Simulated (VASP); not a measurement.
A run of VASP 6.6.1:

INCAR

```
SYSTEM = ThRh3
PREC = Accurate
ENCUT = 500
EDIFF = 1E-6
ISMEAR = 1
SIGMA = 0.15
LREAL = .FALSE.
LASPH = .TRUE.
NELM = 200
ALGO = Normal
ISIF = 2
LWAVE = .FALSE.
LCHARG = .FALSE.
GGA = PS
NBANDS = 36
GGA_COMPAT = .FALSE.
LMAXMIX = 6
```

The input KPOINTS:

```
Automatic mesh
0
G
  6 6 6
  0 0 0
```

The input POSCAR:

```
ThRh3
1.0
    4.1390000000      0.0000000000      0.0000000000
    0.0000000000      4.1390000000      0.0000000000
    0.0000000000      0.0000000000      4.1390000000
Th Rh
1 3
Direct
    0.0000000000      0.0000000000      0.0000000000
    0.0000000000      0.5000000000      0.5000000000
    0.5000000000      0.0000000000      0.5000000000
    0.5000000000      0.5000000000      0.0000000000
```

Potentials or basis: VASP PAW PBE potentials, release 64 (Th, Rh_pv).

Command:

```bash
$ cat potpaw_PBE.64/Th/POTCAR potpaw_PBE.64/Rh_pv/POTCAR > POTCAR
$ mpirun -np 1 vasp_std > vasp.out
```

Hardware: 1 thread of Intel Xeon 8259CL, on a shared host.

Question: Estimate the wall time of this run.

Answer: Wall time 76 s on 1 thread of Intel Xeon 8259CL, with other jobs on the host, peak memory 0.21 GiB. Counts: scf iterations 19, k points 20.
